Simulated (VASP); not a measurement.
Write the native input for VASP 6.6.1 that does the following.

```
Task                   : single point
Functional             : PBE
Potentials or basis    : VASP PAW PBE potentials, release 64 (In_d, As)
Cutoff                 : 500 eV
k mesh                 : 14 × 14 × 14
Occupations            : gaussian, width 0.15 eV
Spin                   : no spin polarisation
Dipole correction      : no
Further INCAR settings : ALGO = Normal; EDIFF = 1e-06; NBANDS = 16
```

The structure of InAs lies in POSCAR:

```
InAs
1.0
    0.0945000000      3.0240000000      3.0240000000
    3.1185000000      0.0000000000      3.1185000000
    3.0240000000      3.0240000000      0.0945000000
In As
1 1
Direct
    0.0000000000      0.0000000000      0.0000000000
    0.7500000000      0.7500000000      0.7500000000
```

This cell differs from its parent crystal: strain +0.0625 x Voigt [0, 0, 0, 0, 1, 0].

The input as run:

INCAR

```
SYSTEM = InAs
PREC     = Accurate       ! precision mode
ENCUT    = 500            ! plane-wave cutoff, eV
EDIFF    = 1E-6           ! SCF threshold, eV
ISMEAR   = 0              ! smearing method
SIGMA    = 0.15           ! smearing width, eV
LREAL    = .FALSE.        ! projectors in reciprocal space
LASPH    = .TRUE.         ! aspherical terms in the spheres
NELM     = 120            ! most SCF steps
ALGO     = Normal         ! electronic algorithm
ISIF     = 2              ! what is computed and relaxed
LWAVE    = .FALSE.        ! write WAVECAR
LCHARG   = .FALSE.        ! write CHGCAR
GGA      = PE             ! functional
NBANDS   = 16             ! bands
GGA_COMPAT= .FALSE.
```

KPOINTS

```
Automatic mesh
0
G
  14 14 14
  0 0 0
```

Potentials or basis: VASP PAW PBE potentials, release 64 (In_d, As).

Run with:

```sh
$ cat potpaw_PBE.64/In_d/POTCAR potpaw_PBE.64/As/POTCAR > POTCAR
$ mpirun -np 1 vasp_std > vasp.out
```

It gave:

| Property | Result |
| --- | --- |
| Pressure | 4.3 GPa |
| Largest force | 0.564 eV/Å |

Caveat: the cell differs from its parent crystal (strain +0.0625 x Voigt [0, 0, 0, 0, 1, 0]).

Wall time 3.5 min on 1 thread of Intel Xeon 6975P-C, on a shared host, peak memory 0.47 GiB.
